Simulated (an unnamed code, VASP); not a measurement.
**One calculation of CoSi2, two programs**

File INCAR:

```
SYSTEM = CoSi2
  PREC = Accurate
  ENCUT = 520
  EDIFF = 1E-7
  ISMEAR = 0
  SIGMA = 0.15
  LREAL = .FALSE.
  LASPH = .TRUE.
  NELM = 60
  ALGO = Normal
  ISIF = 2
  LWAVE = .FALSE.
  LCHARG = .FALSE.
  GGA = PE
  NBANDS = 16
```

File KPOINTS:

```
regular mesh
0
G
  16 16 16
  0 0 0
```

POSCAR

```
CoSi2
1.0
    0.0000000000      2.8005363154      2.6799390578
    2.6799390578      0.0000000000      2.6799390578
    2.6799390578      2.8005363154      0.0000000000
Co Si
1 2
Direct
    0.0000000000      0.0000000000      0.0000000000
    0.2500000000      0.2500000000      0.2500000000
    0.7500000000      0.7500000000      0.7500000000
```

Input for the unnamed code:

```yaml
crystal:
  lattice:
    - [0.0, 2.8005363154, 2.6799390578]
    - [2.6799390578, 0.0, 2.6799390578]
    - [2.6799390578, 2.8005363154, 0.0]
  atoms:
    - { symbol: Co, position: [0.0, 0.0, 0.0] }
    - { symbol: Si, position: [0.25, 0.25, 0.25] }
    - { symbol: Si, position: [0.75, 0.75, 0.75] }
basis:
  ecutwfc: 420
kpoints:
  mp_grid: { grid: [16, 16, 16] }
hamiltonian:
  xc: pbe
scf:
  occupations: { method: gaussian, width: 0.15 }
output:
  forces: true
  stress: true
  eigenvalues: true
```

Change from the starting cell: strain +0.0450 x Voigt [0, 1, 0, 0, 0, 0], atoms carried along.

Alike in both runs: task single point; functional PBE; k mesh 16 × 16 × 16; occupations gaussian, width 0.15 eV; no spin polarisation.

```csv
,VASP,unnamed code
version,VASP 6.6.1,unnamed code
potentials or method,"VASP PAW PBE potentials, release 64 (Co, Si)","scalar-relativistic, plane waves, PAW"
plane-wave cutoff (eV),520,420
valence electrons in the cell,17,25
```

|  | VASP | unnamed code | unnamed code less VASP |
| --- | --- | --- | --- |
| gap on the k mesh at the Fermi level (eV) | none | none | - |
| pressure (GPa) | -7.1 | -7.0 | +0.11 |
| traceless stress, the component that is largest in VASP (GPa) | -2.05 | -2.06 | -0.011 |

A gap of «none» marks a metal or a gap that the smearing closes. VASP's potentials hold 17 valence electrons a cell and the unnamed code's 25, so a difference there can come from the potentials and not from the codes.

Time and hardware:

- unnamed code: 9 s of wall time on 1 thread of an AMD EPYC 7R43 (Zen 3), started by `dft run input.yaml --threads 1 --pin off --max-ram 2560MiB --backend cpu --events-out ev --progress --plain --runs-dir out`.

Each time is that of a single run on a host shared with other jobs, which can slow it. A run may also have computed things that aren't shown. The unnamed code was a development build. These times show the scale of the cost.
